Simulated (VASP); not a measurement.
# VN (rocksalt type) (Fm-3m) in VASP: a series of runs

Runs on VN (rocksalt type). Level: PBEsol. Tasks: single point.

All numbers are computed with VASP 6.6.1; they aren't measurements. Logs are shortened: lines on timing, memory, paths and dates and some standing lists are left out, and cuts for length are marked.

## 1. The cell of the first run

Symmetry: Fm-3m, No. 225, cubic system. Conventional cell: a = 3.338 Å, b = 3.338 Å, c = 3.338 Å, α = 90.00°, β = 90.00°, γ = 90.00°. Within 2.2 Å of V (site symmetry m-3m) lie 6 N at 1.67 Å. N (site symmetry m-3m) has 6 V at 1.67 Å within 2.2 Å.

## 2. Single point, PBEsol (volume scaled by 0.55)

INCAR

```
SYSTEM = VN
ALGO = Normal
EDIFF = 1E-6
ENCUT = 600
GGA = PS
GGA_COMPAT = .False.
ISIF = 2
ISMEAR = -1
LASPH = .True.
LCHARG = .True.
LELF = .True.
LREAL = .False.
LVHAR = .True.
LWAVE = .False.
NBANDS = 16
NELM = 120
PREC = Accurate
SIGMA = 0.1
```

KPOINTS

```
k-points
0
Gamma
  17 17 17
  0 0 0
```

POSCAR

```
VN
1.0
    0.0000000000      1.6691271057      1.6691271057
    1.6691271057      0.0000000000      1.6691271057
    1.6691271057      1.6691271057      0.0000000000
V N
1 1
Direct
    0.0000000000      0.0000000000      0.0000000000
    0.5000000000      0.5000000000      0.5000000000
```

Potentials or basis: VASP PAW PBE potentials, release 64 (V_sv, N).

Launch:

```bash
$ cat potpaw_PBE.64/V_sv/POTCAR potpaw_PBE.64/N/POTCAR > POTCAR
$ mpirun -np 1 vasp_std > vasp.out
```

OUTCAR:

```text
SYSTEM = VN
   EDIFF = 1E-6
   ENCUT = 600
   GGA = PS
   ISIF = 2
   ISMEAR = -1
   LASPH = .True.
   LREAL = .False.
   NELM = 120
   PREC = Accurate

 ion  position               nearest neighbor table
   1  0.000  0.000  0.000-   2 1.67   2 1.67   2 1.67   2 1.67   2 1.67   2 1.67
   2  0.500  0.500  0.500-   1 1.67   1 1.67   1 1.67   1 1.67   1 1.67   1 1.67

  LATTYP: Found a face centered cubic cell.
 ALAT       =     3.3382542114

  Lattice vectors:

 A1 = (   0.0000000000,   1.6691271057,   1.6691271057)
 A2 = (   1.6691271057,   0.0000000000,   1.6691271057)
 A3 = (   1.6691271057,   1.6691271057,   0.0000000000)

Analysis of symmetry for initial positions (statically):
=====================================================================
 Subroutine PRICEL returns:
 Original cell was already a primitive cell.

 Routine SETGRP: Setting up the symmetry group for a
 face centered cubic supercell.

 Subroutine GETGRP returns: Found 48 space group operations
 (whereof 48 operations were pure point group operations)
 out of a pool of 48 trial point group operations.

The static configuration has the point symmetry O_h .

Analysis of symmetry for dynamics (positions and initial velocities):
=====================================================================
 Subroutine PRICEL returns:
 Original cell was already a primitive cell.

 Routine SETGRP: Setting up the symmetry group for a
 face centered cubic supercell.

 Subroutine GETGRP returns: Found 48 space group operations
 (whereof 48 operations were pure point group operations)
 out of a pool of 48 trial point group operations.

The dynamic configuration has the point symmetry O_h .

 Subroutine INISYM returns: Found 48 space group operations
 (whereof 48 operations are pure point group operations),
 and found     1 'primitive' translations

----------------------------------------------------------------------------------------

                                     Primitive cell

  volume of cell :       9.3003

  direct lattice vectors                    reciprocal lattice vectors
     0.000000000  1.669127106  1.669127106    -0.299557774  0.299557774  0.299557774
     1.669127106  0.000000000  1.669127106     0.299557774 -0.299557774  0.299557774
     1.669127106  1.669127106  0.000000000     0.299557774  0.299557774 -0.299557774

  length of vectors
     2.360502190  2.360502190  2.360502190     0.518849284  0.518849284  0.518849284

  position of ions in fractional coordinates (direct lattice)
     0.000000000  0.000000000  0.000000000
     0.500000000  0.500000000  0.500000000

  ion indices of the primitive-cell ions
   primitive index   ion index
                 1           1
                 2           2

----------------------------------------------------------------------------------------

 KPOINTS: k-points

Automatic generation of k-mesh.
 Grid dimensions read from file:
 generate k-points for:   17   17   17

 Generating k-lattice:

  Cartesian coordinates                     Fractional coordinates (reciprocal lattice)
    -0.017621046  0.017621046  0.017621046     0.058823529  0.000000000  0.000000000
     0.017621046 -0.017621046  0.017621046     0.000000000  0.058823529  0.000000000
     0.017621046  0.017621046 -0.017621046     0.000000000  0.000000000  0.058823529

  Length of vectors
     0.030520546  0.030520546  0.030520546

  Shift w.r.t. Gamma in fractional coordinates (k-lattice)
     0.000000000  0.000000000  0.000000000

 Subroutine IBZKPT returns following result:
 ===========================================

 Found    165 irreducible k-points:

 Following reciprocal coordinates:
            Coordinates               Weight
  0.000000  0.000000  0.000000      1.000000
  0.058824  0.000000  0.000000      8.000000
  0.117647  0.000000  0.000000      8.000000
  0.176471  0.000000  0.000000      8.000000
  0.235294  0.000000  0.000000      8.000000
  0.294118  0.000000  0.000000      8.000000
[... 16 lines left out ...]
 -0.176471  0.058824  0.000000     24.000000
 -0.117647  0.058824  0.000000     24.000000
 [... further k-points ...]
   k-points           NKPTS =    165   k-points in BZ     NKDIM =    165   number of bands    NBANDS=     16
   number of dos      NEDOS =    301   number of ions     NIONS =      2
   total plane-waves  NPLWV =   8000
   dimension x,y,z NGX =    20 NGY =   20 NGZ =   20
   dimension x,y,z NGXF=    40 NGYF=   40 NGZF=   40
   ions per type =               1   1
   NGX,Y,Z   is equivalent  to a cutoff of  14.09, 14.09, 14.09 a.u.
   NGXF,Y,Z  is equivalent  to a cutoff of  28.17, 28.17, 28.17 a.u.
 SYSTEM =  VN
   PREC   = accura    normal or accurate (medium, high low for compatibility)
   ISTART =      0    job   : 0-new  1-cont  2-samecut
   ICHARG =      2    charge: 1-file 2-atom 10-const
   ISPIN  =      1    spin polarized calculation?
   LNONCOLLINEAR =      F non collinear calculations
   LSORBIT =      F    spin-orbit coupling
   LASPH  =      T    aspherical Exc in radial PAW
   ENCUT  =  600.0 eV  44.10 Ry    6.64 a.u.   4.71  4.71  4.71*2*pi/ulx,y,z
   NELM   =    120;   NELMIN=  2; NELMDL= -5     # of ELM steps
   EDIFF  = 0.1E-05   stopping-criterion for ELM
   LREAL  =      F    real-space projection
   EDIFFG = 0.1E-04   stopping-criterion for IOM
   NSW    =      0    number of steps for IOM
   IBRION =     -1    ionic relax: 0-MD 1-quasi-New 2-CG
   NFREE  =      0    steps in history (QN), initial steepest desc. (CG)
   ISIF   =      2    stress and relaxation
   ISYM   =      2    0-nonsym 1-usesym 2-fastsym
   POTIM  = 0.5000    time-step for ionic-motion
   TEBEG  =    0.0;   TEEND  =   0.0 temperature during run
   PSTRESS=    0.0 pullay stress
   NELECT =      18.0000    total number of electrons
   NUPDOWN=      -1.0000    fix difference up-down
   EMIN   =  10.00;   EMAX   =-10.00  energy-range for DOS
   EFERMI =   0.00;   METHOD = LEGACY
   ISMEAR =    -1;   SIGMA  =   0.10  broadening in eV -4-tet -1-fermi 0-gaus
   EFERMI_NEDOS =   21; number of points for ismear=-14 and -15
   IALGO  =     38    algorithm
   IMIX   =      4    mixing-type and parameters
     AMIX     =   0.40;   BMIX     =  1.00
     AMIX_MAG =   1.60;   BMIX_MAG =  1.00
  volume/ion in A,a.u.               =       4.65        31.38
  Fermi-wavevector in a.u.,A,eV,Ry     =   2.040170  3.855361 56.631417  4.162292
  Thomas-Fermi vector in A             =   3.045699
   LORBIT       =      0    0 simple, 1 ext, 2 COOP (PROOUT), +10 PAW based schemes
   GGA     = PS    functional components
   LHFCALC =     F    Hartree Fock is set to
   AEXX    =    0.0000 exact exchange contribution
   IVDW    =     0    specifies the selected vdW correction
   LEPSILON=     F    determine dielectric tensor
   LRPA    =     F    only Hartree local field effects (RPA)
 non-spin polarized calculation
  energy-cutoff  :      600.00
  volume of cell :        9.30
 maximum number of plane-waves:       331
   NGX =  9   NGY =  9   NGZ =  9

 number of electron      17.9999994 magnetization

 Free energy of the ion-electron system (eV)
  ---------------------------------------------------
  ext. energy  EPLUGINS =         0.00000000
  ---------------------------------------------------
  free energy    TOTEN  =       -10.28770867 eV

  energy without entropy =      -10.26138229  energy(sigma->0) =      -10.27454548

 E-fermi :  23.9766     XC(G=0): -17.8884

 val. band max:       23.9750290355   @ k =  -0.1176   0.1765   0.0588
 cond. band min:      24.0143701610   @ k =   0.2353   0.0588   0.0000
 fundamental gap:      0.0393411255
 Fermi energy:        23.9766167574

 k-point     1 :       0.0000    0.0000    0.0000
  band No.  band energies     occupation
      1     -42.3800      2.00000
      2     -14.5835      2.00000
      3     -14.5835      2.00000
      4     -14.5835      2.00000
      5       1.9808      2.00000
      6      20.0454      2.00000
[... 8 lines left out ...]
     15      40.1374      0.00000
     16      54.9180      0.00000

 k-point     2 :       0.0588    0.0000    0.0000
  band No.  band energies     occupation
      1     -42.3479      2.00000
      2     -14.7464      2.00000
      3     -14.5924      2.00000
      4     -14.5924      2.00000
      5       2.1817      2.00000
      6      18.9138      2.00000
[... 8 lines left out ...]
     15      40.2698      0.00000
     16      54.6378      0.00000

 k-point     3 :       0.1176    0.0000    0.0000
  band No.  band energies     occupation
      1     -42.2550      2.00000
      2     -15.1990      2.00000
      3     -14.6182      2.00000
      4     -14.6182      2.00000
      5       2.7466      2.00000
      6      17.4735      2.00000
[... 8 lines left out ...]
     15      40.6373      0.00000
     16      53.9851      0.00000

 k-point     4 :       0.1765    0.0000    0.0000
  band No.  band energies     occupation
      1     -42.1114      2.00000
      2     -15.8495      2.00000
      3     -14.6569      2.00000
      4     -14.6569      2.00000
      5       3.5821      2.00000
      6      15.9909      2.00000
[... 8 lines left out ...]
     15      41.6394      0.00000
     16      52.7284      0.00000
[... 324 lines left out ...]
 k-point    22 :      -0.2353    0.0588    0.0000
  band No.  band energies     occupation
      1     -41.8487      2.00000
      2     -16.8362      2.00000
      3     -14.8947      2.00000
      4     -14.6521      2.00000
      5       5.0158      2.00000
      6      13.7366      2.00000
[... 8 lines left out ...]
     15      43.5847      0.00000
     16      49.6704      0.00000

 k-point    23 :      -0.1765    0.0588    0.0000
  band No.  band energies     occupation
      1     -42.0306      2.00000
      2     -16.1173      2.00000
      3     -14.8321      2.00000
      4     -14.6083      2.00000
      5       4.0207      2.00000
      6      15.1290      2.00000
[... 8 lines left out ...]
     15      42.1052      0.00000
     16      51.2135      0.00000

 k-point    24 :      -0.1176    0.0588    0.0000
  band No.  band energies     occupation
      1     -42.1857      2.00000
      2     -15.4564      2.00000
      3     -14.7592      2.00000
      4     -14.5816      2.00000
      5       3.1470      2.00000
      6      16.5975      2.00000
[... 8 lines left out ...]
     15      40.9046      0.00000
     16      52.5868      0.00000

 [... further k-points ...]

------------------------ aborting loop because EDIFF is reached ----------------------------------------

  FORCE on cell =-STRESS in cart. coord.  units (eV):
  Direction    XX          YY          ZZ          XY          YZ          ZX
  --------------------------------------------------------------------------------------
  -------------------------------------------------------------------------------------
  Total       41.9519879     41.9519879     41.9519879     -0.0000000      0.0000000     -0.0000000
  in kB     7227.1139330   7227.1139330   7227.1139330     -0.0000000      0.0000000     -0.0000000
  external PRESSURE =    7227.1139330 kB  Pullay stress =       0.0000000 kB

 VOLUME and BASIS-vectors are now :
 -----------------------------------------------------------------------------
  energy-cutoff  :      600.00
  volume of cell :        9.30
      direct lattice vectors                 reciprocal lattice vectors
     0.000000000  1.669127106  1.669127106    -0.299557774  0.299557774  0.299557774
     1.669127106  0.000000000  1.669127106     0.299557774 -0.299557774  0.299557774
     1.669127106  1.669127106  0.000000000     0.299557774  0.299557774 -0.299557774

 POSITION                                       TOTAL-FORCE (eV/Angst)
 -----------------------------------------------------------------------------------
      0.00000      0.00000      0.00000        -0.000000      0.000000      0.000000
      1.66913      1.66913      1.66913         0.000000     -0.000000     -0.000000
 -----------------------------------------------------------------------------------
    total drift:                                0.000000     -0.000000     -0.000000

  FREE ENERGIE OF THE ION-ELECTRON SYSTEM (eV)
  ---------------------------------------------------
  free  energy   TOTEN  =       -10.2877086676 eV

  energy  without entropy=      -10.2613822894  energy(sigma->0) =      -10.27454548
```

Wall time 16 s (1 thread of Intel Xeon 6975P-C (Granite Rapids), shared host); peak memory 0.14 GiB.

The run converged, but its numbers aren't listed here, since they failed a check.

Caveat: the PAW data sets were made with another functional, which shifts forces and pressure a little; the run has no spin polarisation.

## 3. Single point, PBEsol (volume scaled by 0.64)

INCAR

```
PREC = Accurate
ENCUT = 600
EDIFF = 1E-6
ISMEAR = -1
SIGMA = 0.1
LREAL = F
LASPH = T
NELM = 120
ALGO = Normal
ISIF = 2
LWAVE = F
LCHARG = F
GGA = PS
NBANDS = 16
GGA_COMPAT = F
```

KPOINTS

```
Automatic mesh
0
Gamma
  17 17 17
```

POSCAR

```
VN
1.0
    0.0000000000      1.7556118546      1.7556118546
    1.7556118546      0.0000000000      1.7556118546
    1.7556118546      1.7556118546      0.0000000000
V N
1 1
Direct
    0.0000000000      0.0000000000      0.0000000000
    0.5000000000      0.5000000000      0.5000000000
```

Potentials or basis: VASP PAW PBE potentials, release 64 (V_sv, N).

Launch:

```bash
$ cat potpaw_PBE.64/V_sv/POTCAR potpaw_PBE.64/N/POTCAR > POTCAR
$ mpirun -np 1 vasp_std > vasp.out
```

It took 17 s on 1 thread of Intel Xeon 6975P-C (Granite Rapids), shared host; peak memory 0.15 GiB.

Results (log left out):

```yaml
Free_energy: -15.4505 eV
Pressure: 395.7 GPa
Band_gap_on_the_k_mesh: zero (band 9 reaches 21.86 eV, above the bottom of band 10 at 17.40 eV)
```

Levels at points of the mesh, in eV from the Fermi level:
| k point | band 6 | band 7 | band 8 | band 9 | band 10 | band 11 | band 12 | band 13 |
| --- | --- | --- | --- | --- | --- | --- | --- | --- |
| (0.00, 0.00, 0.00) | -3.23 | -3.23 | -3.23 | -3.17 | -3.17 | -3.17 | -0.97 | -0.97 |

Caveat: the PAW data sets were made with another functional, which shifts forces and pressure a little; the run has no spin polarisation.

## 4. Single point, PBEsol (volume scaled by 0.64)

INCAR

```
SYSTEM = VN
  PREC = Accurate
  ENCUT = 600
  EDIFF = 1E-6
  ISMEAR = -1
  SIGMA = 0.1
  LREAL = .FALSE.
  LASPH = .TRUE.
  NELM = 120
  ALGO = Normal
  ISIF = 2
  LWAVE = .FALSE.
  LCHARG = .FALSE.
  GGA = PS
  NBANDS = 16
  GGA_COMPAT = .FALSE.
```

KPOINTS

```
regular mesh
0
G
  17 17 17
  0 0 0
```

POSCAR is that of step 3.

Launch:

```bash
$ cat potpaw_PBE.64/V_sv/POTCAR potpaw_PBE.64/N/POTCAR > POTCAR
$ mpirun -np 1 vasp_std > vasp.out
```

Wall time 14 s (1 thread of Intel Xeon 6975P-C (Granite Rapids), shared host); peak memory 0.15 GiB.

Results (log left out):

| Quantity | Value |
| --- | --- |
| Free energy | -15.4505 eV |
| Pressure | 395.7 GPa |
| Band gap on the k mesh | zero (band 9 reaches 21.86 eV, above the bottom of band 10 at 17.40 eV) |

Levels at points of the mesh, in eV from the Fermi level:
```tsv
k point	band 5	band 6	band 7	band 8	band 9	band 10	band 11	band 12	band 13	band 14
(0.00, 0.00, 0.00)	-21.39	-3.23	-3.23	-3.23	-3.17	-3.17	-3.17	-0.97	-0.97	13.15
```

Caveat: the PAW data sets were made with another functional, which shifts forces and pressure a little; the run has no spin polarisation.

## 5. Single point, PBEsol (volume scaled by 0.72)

INCAR

```
SYSTEM = VN
PREC = Accurate
ENCUT = 600
EDIFF = 1E-6
ISMEAR = -1
SIGMA = 0.1
LREAL = .FALSE.
LASPH = .TRUE.
NELM = 120
ALGO = Normal
ISIF = 2
LWAVE = .FALSE.
LCHARG = .FALSE.
GGA = PS
NBANDS = 16
GGA_COMPAT = .FALSE.
```

KPOINTS

```
Automatic mesh
0
G
  17 17 17
  0 0 0
```

POSCAR

```
VN
1.0
    0.0000000000      1.8259099092      1.8259099092
    1.8259099092      0.0000000000      1.8259099092
    1.8259099092      1.8259099092      0.0000000000
V N
1 1
Direct
    0.0000000000      0.0000000000      0.0000000000
    0.5000000000      0.5000000000      0.5000000000
```

Launch:

```bash
$ cat potpaw_PBE.64/V_sv/POTCAR potpaw_PBE.64/N/POTCAR > POTCAR
$ mpirun -np 1 vasp_std > vasp.out
```

Run time: 16 s. Hardware: 1 thread of Intel Xeon 6975P-C (Granite Rapids), shared host; peak memory 0.17 GiB.

Results (log left out):

```yaml
Free_energy: -18.0321 eV
Pressure: 228.4 GPa
Band_gap_on_the_k_mesh: zero (band 9 reaches 19.23 eV, above the bottom of band 10 at 15.48 eV)
```

Levels at points of the mesh, in eV from the Fermi level:
```tsv
k point	band 7	band 8	band 9	band 10	band 11	band 12
(0.00, 0.00, 0.00)	-2.99	-2.99	-2.67	-2.67	-2.67	-0.83
```

Caveat: the PAW data sets were made with another functional, which shifts forces and pressure a little; the run has no spin polarisation.

## 6. Single point, PBEsol (volume scaled by 0.72)

INCAR

```
  PREC = Accurate
  ENCUT = 600
  EDIFF = 1E-6
  ISMEAR = -1
  SIGMA = 0.1
  LREAL = False
  LASPH = True
  NELM = 120
  ALGO = Normal
  ISIF = 2
  LWAVE = False
  LCHARG = False
  GGA = PS
  NBANDS = 16
  GGA_COMPAT = False
```

KPOINTS

```
regular mesh
0
Gamma
  17 17 17
```

POSCAR is that of step 5.

Potentials or basis: VASP PAW PBE potentials, release 64 (V_sv, N).

Launch:

```bash
$ cat potpaw_PBE.64/V_sv/POTCAR potpaw_PBE.64/N/POTCAR > POTCAR
$ mpirun -np 1 vasp_std > vasp.out
```

Wall time 20 s (1 thread of Intel Xeon 6975P-C (Granite Rapids), shared host); peak memory 0.16 GiB.

The run converged. Its results:

```yaml
Free_energy: -18.0321 eV
Pressure: 228.4 GPa
Band_gap_on_the_k_mesh: zero (band 9 reaches 19.23 eV, above the bottom of band 10 at 15.48 eV)
```

Levels at points of the mesh, in eV from the Fermi level:
```
           k point  band 5  band 6  band 7  band 8  band 9  band 10  band 11  band 12  band 13  band 14
(0.00, 0.00, 0.00)  -20.69   -2.99   -2.99   -2.99   -2.67    -2.67    -2.67    -0.83    -0.83    11.06
```

Caveat: the PAW data sets were made with another functional, which shifts forces and pressure a little; the run has no spin polarisation.
